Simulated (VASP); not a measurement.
# BrO2F6 in VASP: single point with PBE

Aim: the single point of BrO2F6 with PBE.

All numbers are computed with VASP 6.6.1; they aren't measurements. Logs are shortened: lines on timing, memory, paths and dates and some standing lists are left out, and cuts for length are marked.

## (1) The cell of the first run

The typed cell holds 9 atoms: a = 5.384 Å, b = 5.384 Å, c = 4.336 Å, α = 90.00°, β = 90.00°, γ = 120.00°.

## (2) Single point, PBE

File INCAR:

```
SYSTEM = BrO2F6
ALGO = Normal
EDIFF = 1E-6
ENCUT = 600
GGA = PE
GGA_COMPAT = .False.
ISIF = 2
ISMEAR = 1
LASPH = .True.
LCHARG = .True.
LELF = .True.
LREAL = .False.
LVHAR = .True.
LWAVE = .False.
NBANDS = 40
NELM = 120
PREC = Accurate
SIGMA = 0.0821
```

File KPOINTS:

```
k-points
0
Gamma
  4 4 4
  0 0 0
```

File POSCAR:

```
BrO2F6
1.0
    5.3840560000      0.0000000000      0.0000000000
   -2.6920280000      4.6627320000      0.0000000000
    0.0000000000      0.0000000000      4.3363610000
Br O F
1 2 6
Direct
    0.0000000000      0.0000000000      0.0000000000
    0.6667000000      0.3333000000      0.3072000000
    0.3333000000      0.6667000000      0.6928000000
    0.1440000000      0.8560000000      0.2083000000
    0.1440000000      0.2880000000      0.2083000000
    0.7120000000      0.8560000000      0.2083000000
    0.8560000000      0.1440000000      0.7917000000
    0.2880000000      0.1440000000      0.7917000000
    0.8560000000      0.7120000000      0.7917000000
```

Potentials or basis: VASP PAW PBE potentials, release 64 (Br, O, F).

On the command line:

```bash
$ cat potpaw_PBE.64/Br/POTCAR potpaw_PBE.64/O/POTCAR potpaw_PBE.64/F/POTCAR > POTCAR
$ mpirun -np 1 vasp_std > vasp.out
```

OUTCAR:

```text
SYSTEM = BrO2F6
   EDIFF = 1E-6
   ENCUT = 600
   GGA = PE
   ISIF = 2
   ISMEAR = 1
   LASPH = .True.
   LREAL = .False.
   NELM = 120
   PREC = Accurate

 ion  position               nearest neighbor table
   1  0.000  0.000  0.000-   4 1.62   6 1.62   7 1.62   8 1.62   5 1.62   9 1.62
   2  0.667  0.333  0.307-
   3  0.333  0.667  0.693-
   4  0.144  0.856  0.208-   1 1.62
   5  0.144  0.288  0.208-   1 1.62
   6  0.712  0.856  0.208-   1 1.62
   7  0.856  0.144  0.792-   1 1.62
   8  0.288  0.144  0.792-   1 1.62
   9  0.856  0.712  0.792-   1 1.62

  LATTYP: Found a hexagonal cell.
 ALAT       =     5.3840560000
 C/A-ratio  =     0.8054078561

  Lattice vectors:

 A1 = (   5.3840560000,   0.0000000000,   0.0000000000)
 A2 = (  -2.6920280000,   4.6627320000,   0.0000000000)
 A3 = (   0.0000000000,   0.0000000000,   4.3363610000)

Analysis of symmetry for initial positions (statically):
=====================================================================
 Subroutine PRICEL returns:
 Original cell was already a primitive cell.

 Routine SETGRP: Setting up the symmetry group for a
 hexagonal supercell.

 Subroutine GETGRP returns: Found  4 space group operations
 (whereof  4 operations were pure point group operations)
 out of a pool of 24 trial point group operations.

The static configuration has the point symmetry C_2h.

Analysis of symmetry for dynamics (positions and initial velocities):
=====================================================================
 Subroutine PRICEL returns:
 Original cell was already a primitive cell.

 Routine SETGRP: Setting up the symmetry group for a
 hexagonal supercell.

 Subroutine GETGRP returns: Found  4 space group operations
 (whereof  4 operations were pure point group operations)
 out of a pool of 24 trial point group operations.

The dynamic configuration has the point symmetry C_2h.

 Subroutine INISYM returns: Found  4 space group operations
 (whereof  4 operations are pure point group operations),
 and found     1 'primitive' translations

----------------------------------------------------------------------------------------

                                     Primitive cell

  volume of cell :     108.8618

  direct lattice vectors                    reciprocal lattice vectors
     5.384056000  0.000000000  0.000000000     0.185733581  0.107233270  0.000000000
    -2.692028000  4.662732000  0.000000000     0.000000000  0.214466540  0.000000000
     0.000000000  0.000000000  4.336361000     0.000000000  0.000000000  0.230608107

  length of vectors
     5.384056000  5.384058363  4.336361000     0.214466634  0.214466540  0.230608107

  position of ions in fractional coordinates (direct lattice)
     0.000000000  0.000000000  0.000000000
     0.666700000  0.333300000  0.307200000
     0.333300000  0.666700000  0.692800000
     0.144000000  0.856000000  0.208300000
     0.144000000  0.288000000  0.208300000
     0.712000000  0.856000000  0.208300000
     0.856000000  0.144000000  0.791700000
     0.288000000  0.144000000  0.791700000
     0.856000000  0.712000000  0.791700000

  ion indices of the primitive-cell ions
   primitive index   ion index
                 1           1
                 2           2
                 3           3
                 4           4
                 5           5
                 6           6
                 7           7
                 8           8
                 9           9

----------------------------------------------------------------------------------------

 KPOINTS: k-points

Automatic generation of k-mesh.
 Grid dimensions read from file:
 generate k-points for:    4    4    4

 Generating k-lattice:

  Cartesian coordinates                     Fractional coordinates (reciprocal lattice)
     0.046433395  0.026808318  0.000000000     0.250000000  0.000000000  0.000000000
     0.000000000  0.053616635  0.000000000     0.000000000  0.250000000  0.000000000
     0.000000000  0.000000000  0.057652027     0.000000000  0.000000000  0.250000000

  Length of vectors
     0.053616659  0.053616635  0.057652027

  Shift w.r.t. Gamma in fractional coordinates (k-lattice)
     0.000000000  0.000000000  0.000000000

 Subroutine IBZKPT returns following result:
 ===========================================

 Found     24 irreducible k-points:

 Following reciprocal coordinates:
            Coordinates               Weight
  0.000000  0.000000  0.000000      1.000000
  0.250000 -0.000000  0.000000      4.000000
 -0.250000  0.250000  0.000000      2.000000
  0.500000 -0.000000  0.000000      2.000000
  0.500000  0.500000  0.000000      1.000000
  0.250000  0.250000  0.000000      2.000000
[... 16 lines left out ...]
  0.250000  0.250000  0.500000      2.000000
 -0.250000  0.500000  0.500000      4.000000
   k-points           NKPTS =     24   k-points in BZ     NKDIM =     24   number of bands    NBANDS=     40
   number of dos      NEDOS =    301   number of ions     NIONS =      9
   total plane-waves  NPLWV =  82944
   dimension x,y,z NGX =    48 NGY =   48 NGZ =   36
   dimension x,y,z NGXF=    96 NGYF=   96 NGZF=   72
   ions per type =               1   2   6
   NGX,Y,Z   is equivalent  to a cutoff of  14.82, 14.82, 13.80 a.u.
   NGXF,Y,Z  is equivalent  to a cutoff of  29.64, 29.64, 27.60 a.u.
 SYSTEM =  BrO2F6
   PREC   = accura    normal or accurate (medium, high low for compatibility)
   ISTART =      0    job   : 0-new  1-cont  2-samecut
   ICHARG =      2    charge: 1-file 2-atom 10-const
   ISPIN  =      1    spin polarized calculation?
   LNONCOLLINEAR =      F non collinear calculations
   LSORBIT =      F    spin-orbit coupling
   LASPH  =      T    aspherical Exc in radial PAW
   ENCUT  =  600.0 eV  44.10 Ry    6.64 a.u.  10.75 10.75  8.66*2*pi/ulx,y,z
   NELM   =    120;   NELMIN=  2; NELMDL= -5     # of ELM steps
   EDIFF  = 0.1E-05   stopping-criterion for ELM
   LREAL  =      F    real-space projection
   EDIFFG = 0.1E-04   stopping-criterion for IOM
   NSW    =      0    number of steps for IOM
   IBRION =     -1    ionic relax: 0-MD 1-quasi-New 2-CG
   NFREE  =      0    steps in history (QN), initial steepest desc. (CG)
   ISIF   =      2    stress and relaxation
   ISYM   =      2    0-nonsym 1-usesym 2-fastsym
   POTIM  = 0.5000    time-step for ionic-motion
   TEBEG  =    0.0;   TEEND  =   0.0 temperature during run
   PSTRESS=    0.0 pullay stress
   NELECT =      61.0000    total number of electrons
   NUPDOWN=      -1.0000    fix difference up-down
   EMIN   =  10.00;   EMAX   =-10.00  energy-range for DOS
   EFERMI =   0.00;   METHOD = LEGACY
   ISMEAR =     1;   SIGMA  =   0.08  broadening in eV -4-tet -1-fermi 0-gaus
   EFERMI_NEDOS =   21; number of points for ismear=-14 and -15
   IALGO  =     38    algorithm
   IMIX   =      4    mixing-type and parameters
     AMIX     =   0.40;   BMIX     =  1.00
     AMIX_MAG =   1.60;   BMIX_MAG =  1.00
  volume/ion in A,a.u.               =      12.10        81.63
  Fermi-wavevector in a.u.,A,eV,Ry     =   1.349666  2.550499 24.784348  1.821598
  Thomas-Fermi vector in A             =   2.477234
   LORBIT       =      0    0 simple, 1 ext, 2 COOP (PROOUT), +10 PAW based schemes
   GGA     = PE    functional components
   LHFCALC =     F    Hartree Fock is set to
   AEXX    =    0.0000 exact exchange contribution
   IVDW    =     0    specifies the selected vdW correction
   LEPSILON=     F    determine dielectric tensor
   LRPA    =     F    only Hartree local field effects (RPA)
 non-spin polarized calculation
 Methfessel and Paxton  Order N= 1 SIGMA  =   0.08
  energy-cutoff  :      600.00
  volume of cell :      108.86
 maximum number of plane-waves:      3666
 NGX is ok and might be reduce to    48

 number of electron      60.9999978 magnetization

 Free energy of the ion-electron system (eV)
  ---------------------------------------------------
  ext. energy  EPLUGINS =         0.00000000
  ---------------------------------------------------
  free energy    TOTEN  =       -15.85575933 eV

  energy without entropy =      -15.82868630  energy(sigma->0) =      -15.84673499

 E-fermi :   0.2437     XC(G=0):  -9.3983

 val. band max:        0.2435630587   @ k =  -0.2500   0.5000   0.5000
 cond. band min:       0.2495407401   @ k =  -0.2500   0.5000   0.0000
 fundamental gap:      0.0059776814
 Fermi energy:         0.2437113741

 k-point     1 :       0.0000    0.0000    0.0000
  band No.  band energies     occupation
      1     -30.6865      2.00000
      2     -26.6708      2.00000
      3     -26.6707      2.00000
      4     -26.3664      2.00000
      5     -24.9258      2.00000
      6     -24.9257      2.00000
[... 32 lines left out ...]
     39      13.7732      0.00000
     40      13.7744      0.00000

 k-point     2 :       0.2500   -0.0000    0.0000
  band No.  band energies     occupation
      1     -30.6806      2.00000
      2     -26.6877      2.00000
      3     -26.6730      2.00000
      4     -26.3569      2.00000
      5     -24.9395      2.00000
      6     -24.9237      2.00000
[... 32 lines left out ...]
     39      13.0225      0.00000
     40      14.0022      0.00000

 k-point     3 :      -0.2500    0.2500    0.0000
  band No.  band energies     occupation
      1     -30.6806      2.00000
      2     -26.6877      2.00000
      3     -26.6730      2.00000
      4     -26.3569      2.00000
      5     -24.9395      2.00000
      6     -24.9237      2.00000
[... 32 lines left out ...]
     39      13.0218      0.00000
     40      14.0029      0.00000

 k-point     4 :       0.5000   -0.0000    0.0000
  band No.  band energies     occupation
      1     -30.6746      2.00000
      2     -26.7047      2.00000
      3     -26.6753      2.00000
      4     -26.3471      2.00000
      5     -24.9534      2.00000
      6     -24.9217      2.00000
[... 32 lines left out ...]
     39      12.7261      0.00000
     40      14.2145      0.00000
[... 772 lines left out ...]
     39      12.6605      0.00000
     40      12.8239      0.00000

 k-point    23 :       0.2500    0.2500    0.5000
  band No.  band energies     occupation
      1     -30.6253      2.00000
      2     -26.6528      2.00000
      3     -26.6394      2.00000
      4     -26.4670      2.00000
      5     -25.0006      2.00000
      6     -24.9841      2.00000
[... 32 lines left out ...]
     39      12.8921      0.00000
     40      13.2969      0.00000

 k-point    24 :      -0.2500    0.5000    0.5000
  band No.  band energies     occupation
      1     -30.6253      2.00000
      2     -26.6528      2.00000
      3     -26.6394      2.00000
      4     -26.4670      2.00000
      5     -25.0006      2.00000
      6     -24.9841      2.00000
[... 32 lines left out ...]
     39      12.8930      0.00000
     40      13.2962      0.00000

------------------------ aborting loop because EDIFF is reached ----------------------------------------

  FORCE on cell =-STRESS in cart. coord.  units (eV):
  Direction    XX          YY          ZZ          XY          YZ          ZX
  --------------------------------------------------------------------------------------
  -------------------------------------------------------------------------------------
  Total       18.3427705     18.3416741     20.5262645     -0.0009681      0.0004333     -0.0007503
  in kB      269.9603999    269.9442630    302.0960533     -0.0142486      0.0063768     -0.0110427
  external PRESSURE =     280.6669054 kB  Pullay stress =       0.0000000 kB

 VOLUME and BASIS-vectors are now :
 -----------------------------------------------------------------------------
  energy-cutoff  :      600.00
  volume of cell :      108.86
      direct lattice vectors                 reciprocal lattice vectors
     5.384056000  0.000000000  0.000000000     0.185733581  0.107233270  0.000000000
    -2.692028000  4.662732000  0.000000000     0.000000000  0.214466540  0.000000000
     0.000000000  0.000000000  4.336361000     0.000000000  0.000000000  0.230608107

 POSITION                                       TOTAL-FORCE (eV/Angst)
 -----------------------------------------------------------------------------------
      0.00000      0.00000      0.00000        -0.000000      0.000000     -0.000000
      2.69230      1.55409      1.33213        -0.000319      0.000184      0.591438
     -0.00027      3.10864      3.00423         0.000319     -0.000184     -0.591438
     -1.52907      3.99130      0.90326         3.503805     -2.022924      3.415942
      0.00000      1.34287      0.90326         0.000324      4.046053      3.415856
      1.52907      3.99130      0.90326        -3.503821     -2.023307      3.415856
      4.22110      0.67143      3.43310        -3.503805      2.022924     -3.415942
      1.16296      0.67143      3.43310         3.503821      2.023307     -3.415856
      2.69203      3.31987      3.43310        -0.000324     -4.046053     -3.415856
 -----------------------------------------------------------------------------------
    total drift:                               -0.000000      0.000000      0.000000

  FREE ENERGIE OF THE ION-ELECTRON SYSTEM (eV)
  ---------------------------------------------------
  free  energy   TOTEN  =       -15.8557593300 eV

  energy  without entropy=      -15.8286862990  energy(sigma->0) =      -15.84673499
```

Wall time 4.1 min (1 thread of Intel Xeon 8481C, shared host); peak memory 0.33 GiB.

What came out:

```yaml
Free_energy: -15.8558 eV
Pressure: 28.1 GPa
Largest_force: 5.295 eV/Å
Band_gap_on_the_k_mesh: zero (an odd number of electrons rules out a gap without spin polarisation)
```

Forces in eV/Å, atoms in the order of the input:
```
Br   0.000  0.000  0.000
O    0.000  0.000  0.591
O    0.000  0.000 -0.591
F    3.504 -2.023  3.416
F    0.000  4.046  3.416
F   -3.504 -2.023  3.416
F   -3.504  2.023 -3.416
F    3.504  2.023 -3.416
F    0.000 -4.046 -3.416
```

Stress tensor (GPa, compression positive):
```
27.00  0.00  0.00
 0.00 26.99  0.00
 0.00  0.00 30.21
```

Caveat: the k points lie up to 0.36 Å⁻¹ apart, too coarse for converged energies and pressures of a metal; an odd number of electrons without spin polarisation forces a metal; a magnetic or distorted state may lie lower.
